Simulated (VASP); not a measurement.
A run of VASP 6.6.1 is set up as follows.

File POSCAR:

```
Os
1.0
    0.0000000000      1.9553976494      1.9553976494
    1.9553976494      0.0000000000      1.9553976494
    1.9553976494      1.9553976494      0.0000000000
Os
1
Direct
    0.0000000000      0.0000000000      0.0000000000
```

The input INCAR.step1:

```
SYSTEM = Os
PREC = Accurate
ENCUT = 520
EDIFF = 1E-5
ISMEAR = -1
SIGMA = 0.1
LREAL = .False.
LASPH = .True.
NELM = 60
ALGO = Normal
ISIF = 2
LWAVE = .True.
LCHARG = .False.
NBANDS = 10
GGA = PE
```

File INCAR.step2:

```
SYSTEM = Os
PREC = Accurate
ENCUT = 520
EDIFF = 1E-6
ISMEAR = -1
SIGMA = 0.1
LREAL = .False.
LASPH = .True.
NELM = 60
ALGO = Normal
ISIF = 2
LWAVE = .False.
LCHARG = .False.
GGA = PE
LHFCALC = .True.
HFSCREEN = 0.2079
PRECFOCK = Normal
NBANDS = 10
ISTART = 1
```

KPOINTS

```
Automatic mesh
0
Gamma
  6 6 6
  0 0 0
```

Potentials or basis: VASP PAW PBE potentials, release 64 (Os).

Command:

```sh
$ cat potpaw_PBE.64/Os/POTCAR > POTCAR
$ cp INCAR.step1 INCAR
$ mpirun -np 1 vasp_std > vasp.out
$ cp INCAR.step2 INCAR
$ mpirun -np 1 vasp_std > vasp.out
```

(1) What does it give for the band gap on the k mesh?

(2) What does it give for the pressure?

Answers

(1) zero (bands 4 and 5 overlap by 4.02 eV).

(2) -26.4 GPa.

Caveat: the k points lie up to 0.46 Å⁻¹ apart, too coarse for converged energies and pressures of a metal; the PAW data sets were made with another functional, which shifts forces and pressure a little; spin-orbit coupling is left out, which moves the levels of the heavy elements.

Run time: the HSE06 single point behind this took 4.8 min of wall time on one MPI rank of Intel Xeon Platinum 8259CL (Skylake/Cascade Lake). The host was shared with other jobs, which can slow a run.
